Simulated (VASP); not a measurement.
A run of VASP 6.6.1 is set up as follows.

The input INCAR:

```
SYSTEM = SnO
PREC = Accurate
ENCUT = 520
EDIFF = 1E-6
ISMEAR = 0
SIGMA = 0.05
LREAL = .False.
LASPH = .True.
NELM = 120
ALGO = Normal
ISIF = 2
LWAVE = .False.
LCHARG = .False.
LDIPOL = .True.
IDIPOL = 3
DIPOL = 0.5 0.5 0.398
GGA = PE
IVDW = 12
NBANDS = 50
GGA_COMPAT = .False.
NELMDL = -8
```

File KPOINTS:

```
Automatic mesh
0
Gamma
  7 8 1
  0 0 0
```

Contents of POSCAR:

```
SnO
1.0
    3.9397262509      0.0000000000      0.0000000000
    0.0000000000      3.3762899798      0.0000000000
    0.0000000000      0.0000000000     22.8268109080
Sn O
4 4
Direct
    0.1289479336      0.2500000000      0.3138154288
    0.6289479336      0.7500000000      0.1971366048
    1.4622812669      1.0833333333      0.5991555703
    0.9622812669      0.5833333333      0.4824767462
    0.4310520664      0.7500000000      0.2846288196
   -0.0689479336      0.2500000000      0.2263232140
    1.1601771341      0.5833333333      0.5699689611
    1.6601771341      1.0833333333      0.5116633555
```

Potentials or basis: VASP PAW PBE potentials, release 64 (Sn_d, O).

The run is started by

```bash
$ cat potpaw_PBE.64/Sn_d/POTCAR potpaw_PBE.64/O/POTCAR > POTCAR
$ mpirun -np 1 vasp_std > vasp.out
```

(1) Estimate the dispersion energy per atom.

(2) What does it give for the largest force?

(3) Predict the band gap on the k mesh.

## Answers

(1) -0.169 eV.

(2) 0.087 eV/Å.

(3) 2.01 eV (least direct gap 2.42 eV).

Caveat: the cell differs from its parent crystal (layers slid over each other); spin-orbit coupling is left out, which moves the levels of the heavy elements.

The PBE+D3(BJ) single point behind this (8 atoms in its input) took 7.5 min on one MPI rank of AMD EPYC 9R45 (Zen 5). The host was shared with other jobs.
